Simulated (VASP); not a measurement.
Set up this calculation in VASP 6.6.1, as the native input.

```yaml
Task: single point
Functional: LDA
Potentials_or_basis: VASP PAW LDA potentials, release 64 (Co)
Cutoff: 520 eV
k_mesh: 14 × 14 × 4
Occupations: fermi-dirac, width 0.1 eV
Spin: no spin polarisation
Dipole_correction: no
Further_INCAR_settings: ALGO = Normal; EDIFF = 1e-06; NBANDS = 26
```

The structure of Co lies in POSCAR:

```
Co
1.0
    2.3903467482      0.0000000000      0.0000000000
   -1.1951733741      2.0701010078      0.0000000000
    0.0000000000      0.0000000000      7.7809171321
Co
4
Direct
    1.0000000000      1.0000000000      0.0000000000
    1.0000000000      1.0000000000      0.5000000000
    0.3333333333      0.6666666667      0.2500000000
    0.6666666667      0.3333333333      0.7500000000
```

These files were run (other wordings do the same):

INCAR

```
  ALGO = Normal
  EDIFF = 1E-6
  ENCUT = 520
  GGA = CA
  ISIF = 2
  ISMEAR = -1
  LASPH = T
  LCHARG = F
  LREAL = F
  LWAVE = F
  NBANDS = 26
  NELM = 100
  PREC = Accurate
  SIGMA = 0.1
```

KPOINTS

```
k-points
0
Gamma
  14 14 4
```

Potentials or basis: VASP PAW LDA potentials, release 64 (Co).

Launch:

```console
$ cat potpaw_LDA.64/Co/POTCAR > POTCAR
$ mpirun -np 1 vasp_std > vasp.out
```

It gave:

- Pressure: -0.9 GPa
- Band gap on the k mesh: zero (band 18 reaches 12.27 eV, above the bottom of band 19 at 10.96 eV)

Caveat: the run has no spin polarisation.

Run time: 41 s on 1 thread of Intel(R) Xeon(R) Platinum 8488C (Sapphire Rapids), with other jobs on the host, peak memory 0.17 GiB.
